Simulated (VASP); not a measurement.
Here is a VASP 6.6.1 calculation.

Contents of POSCAR:

```
SiC3
1.0
    2.7964006874      0.0000000000      0.0000000000
    0.0000000000      2.7964006874      0.0000000000
    0.0000000000      0.0000000000      4.0900436006
C Si
3 1
Direct
    0.5000000000      0.0000000000      0.7862689761
    0.5000000000      0.5000000000      0.0000000000
    0.0000000000      0.5000000000      0.2137310239
    0.0000000000      0.0000000000      0.5000000000
```

INCAR.step1

```
PREC     = Accurate       # precision mode
ENCUT    = 500            # plane-wave cutoff, eV
EDIFF    = 1E-8           # SCF threshold, eV
ISMEAR   = 0              # smearing method
SIGMA    = 0.01           # smearing width, eV
LREAL    = F              # projectors in reciprocal space
LASPH    = T              # aspherical terms in the spheres
NELM     = 100            # most SCF steps
ALGO     = Normal         # electronic algorithm
LWAVE    = T              # write WAVECAR
LCHARG   = F              # write CHGCAR
GGA      = CA             # functional
```

The input INCAR.step2:

```
PREC     = Accurate       # precision mode
ENCUT    = 500            # plane-wave cutoff, eV
EDIFF    = 1E-8           # SCF threshold, eV
ISMEAR   = 0              # smearing method
SIGMA    = 0.01           # smearing width, eV
LREAL    = F              # projectors in reciprocal space
LASPH    = T              # aspherical terms in the spheres
NELM     = 1              # most SCF steps
ALGO     = Exact          # electronic algorithm
LWAVE    = T              # write WAVECAR
LCHARG   = F              # write CHGCAR
GGA      = CA             # functional
NBANDS   = 50             # bands
LOPTICS  = T              # frequency-dependent dielectric function
ISTART   = 1
```

Contents of INCAR.step3:

```
PREC     = Accurate       # precision mode
ENCUT    = 500            # plane-wave cutoff, eV
EDIFF    = 1E-8           # SCF threshold, eV
ISMEAR   = 0              # smearing method
SIGMA    = 0.01           # smearing width, eV
LREAL    = F              # projectors in reciprocal space
LASPH    = T              # aspherical terms in the spheres
ALGO     = EVGW0          # electronic algorithm
LWAVE    = F              # write WAVECAR
LCHARG   = F              # write CHGCAR
GGA      = CA             # functional
NELMGW   = 1            
NBANDS   = 50             # bands
ENCUTGW  = 200.0          # cutoff of the response function
NOMEGA   = 48             # frequency points
PRECFOCK = Fast         
ISTART   = 1            
NBANDSGW = 16
```

Contents of KPOINTS:

```
Automatic mesh
0
Gamma
  2 2 2
```

Potentials or basis: VASP PAW LDA potentials, release 64 (C_GW, Si_GW).

The run is started by

```console
$ cat potpaw_LDA.64/C_GW/POTCAR potpaw_LDA.64/Si_GW/POTCAR > POTCAR
$ cp INCAR.step1 INCAR
$ mpirun -np 1 vasp_std > vasp.out
$ cp INCAR.step2 INCAR
$ mpirun -np 1 vasp_std > vasp.out
$ cp INCAR.step3 INCAR
$ mpirun -np 1 vasp_std > vasp.out
```

**Question.** Estimate the quasiparticle gap.

**Answer.** 2.00 eV.

**Question.** Estimate the least direct quasiparticle gap.

**Answer.** 2.50 eV.

**Question.** What does it give for the band gap on the k mesh, mean-field level?

**Answer.** 1.37 eV, indirect (least direct gap 1.66 eV).

Caveat: the k points lie up to 1.12 Å⁻¹ apart; bands, screening cutoff and mesh are small and nothing is extrapolated, so the quasiparticle values aren't converged. A k mesh can miss the band edges.

Cost: the VASP run behind this (4 atoms in its input) took 20 s on one MPI rank of Intel Xeon 6975P-C. The host was shared with other jobs, which can slow a run.
